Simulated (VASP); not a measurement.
Wanted: the native input for a VASP 6.6.1 run.

```yaml
Task: single point
Functional: PBE
Potentials_or_basis: VASP PAW PBE potentials, release 64 (Cs_sv, Mg)
Cutoff: 520 eV
k_mesh: 2 × 2 × 1
Occupations: gaussian, width 0.1 eV
Spin: no spin polarisation
Dipole_correction: no
k_mesh_for_the_DOS: 3 × 3 × 1
Occupations_for_the_DOS: gaussian
Further_INCAR_settings: ALGO = Normal; EDIFF = 1e-06
```

The system is CsMg3.

```
Cs Mg
1.0
     3.75260    0.00000    0.00000
     0.00000    4.90076    0.00000
     0.00000    0.00000    8.43452
Cs Mg
1 3
Direct
  0.50000 0.00000 0.13759
  0.00000 0.00000 0.66419
  0.00000 0.50000 0.44918
  0.50000 0.50000 0.74904
```

One way to write it, as run:

POSCAR

```
CsMg3
1.0
    3.7526040000      0.0000000000      0.0000000000
    0.0000000000      4.9007570000      0.0000000000
    0.0000000000      0.0000000000      8.4345170000
Cs Mg
1 3
Direct
    0.5000000000      0.0000000000      0.1375930000
    0.0000000000      0.0000000000      0.6641890000
    0.0000000000      0.5000000000      0.4491800000
    0.5000000000      0.5000000000      0.7490380000
```

INCAR.step1

```
PREC     = Accurate       # precision mode
ENCUT    = 520            # plane-wave cutoff, eV
EDIFF    = 1E-6           # SCF threshold, eV
ISMEAR   = 0              # smearing method
SIGMA    = 0.1            # smearing width, eV
LREAL    = False          # projectors in reciprocal space
LASPH    = True           # aspherical terms in the spheres
NELM     = 120            # most SCF steps
ALGO     = Normal         # electronic algorithm
ISIF     = 2              # what is computed and relaxed
LWAVE    = False          # write WAVECAR
LCHARG   = True           # write CHGCAR
GGA      = PE             # functional
NBANDS   = 16             # bands
GGA_COMPAT= False        
NEDOS    = 2001           # points of the DOS
LORBIT   = 11             # projections on sites
```

KPOINTS.step1

```
Automatic mesh
0
Gamma
  2 2 1
```

INCAR.step2

```
PREC     = Accurate       # precision mode
ENCUT    = 520            # plane-wave cutoff, eV
EDIFF    = 1E-6           # SCF threshold, eV
ISMEAR   = 0              # smearing method
SIGMA    = 0.1            # smearing width, eV
LREAL    = False          # projectors in reciprocal space
LASPH    = True           # aspherical terms in the spheres
NELM     = 120            # most SCF steps
ALGO     = Normal         # electronic algorithm
ISIF     = 2              # what is computed and relaxed
LWAVE    = False          # write WAVECAR
LCHARG   = False          # write CHGCAR
GGA      = PE             # functional
LORBIT   = 10             # projections on sites
NEDOS    = 1001           # points of the DOS
ICHARG   = 11             # starting density
GGA_COMPAT= False
```

KPOINTS.step2

```
Automatic mesh
0
Gamma
  3 3 1
```

Potentials or basis: VASP PAW PBE potentials, release 64 (Cs_sv, Mg).

Run with:

```sh
$ cat potpaw_PBE.64/Cs_sv/POTCAR potpaw_PBE.64/Mg/POTCAR > POTCAR
$ cp INCAR.step1 INCAR
$ cp KPOINTS.step1 KPOINTS
$ mpirun -np 1 vasp_std > vasp.out
$ cp INCAR.step2 INCAR
$ cp KPOINTS.step2 KPOINTS
$ mpirun -np 1 vasp_std > vasp.out
```

It gave:

```json
{
 "Valence electrons inside the program's atomic spheres": "Cs 6.57; Mg 0.32, 0.36, 0.35"
}
```

Caveat: the k points lie up to 0.84 Å⁻¹ apart, too coarse for converged energies, forces and pressures.

Run time: 34 s on 1 thread of Intel Xeon 8481C, with other jobs on the host, peak memory 0.23 GiB.
